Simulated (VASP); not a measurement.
TiO2:

```
Ti O
1.0
     6.02796   -1.84502    0.00000
     6.02796    1.84502    0.00000
    -1.88896    0.00000    6.19977
Ti O
4 8
Direct
  0.90007 0.90007 0.28960
  0.19529 0.19529 0.28376
  0.09993 0.09993 0.71040
  0.80471 0.80471 0.71624
  0.36193 0.36193 0.29340
  0.26349 0.26349 0.65250
  0.86719 0.86719 0.99529
  0.73651 0.73651 0.34750
  0.94165 0.94165 0.63002
  0.13281 0.13281 0.00471
  0.63807 0.63807 0.70660
  0.05835 0.05835 0.36998
```

Base run:

* Program: VASP 6.6.1
* Functional: RPBE
* Potentials or basis: VASP PAW PBE potentials, release 64 (Ti_sv, O)
* Cutoff: 520 eV
* k mesh: 8 × 8 × 4
* Occupations: fermi-dirac, width 0.05 eV
* Spin: no spin polarisation

Its results: band gap on the k mesh 2.98 eV (least direct gap 3.16 eV); pressure 17.4 GPa; largest force 0.352 eV/Å.

**Question.** The run is repeated on the same cell with these changes: functional from RPBE to PBE exchange alone. What comes out?

**Answer.** Band gap on the k mesh 2.98 eV (least direct gap 3.17 eV); pressure 30.4 GPa; largest force 0.612 eV/Å.

Caveats: the cell stands under pressure; the PAW data sets were made with another functional, which shifts forces and pressure a little (at least some runs).

A k mesh can miss the band edges.

Cost: of two timed runs behind this (inputs of 12 atoms), the shorter took 13 min of wall time and the longer 37 min, on one MPI rank of Intel Xeon 8259CL or Intel Xeon Platinum 8488C (Sapphire Rapids). For example: RPBE single point, 37 min. Launch command: `mpirun -np 1 vasp_std > vasp.out`. The hosts were shared with other jobs, which can slow a run.
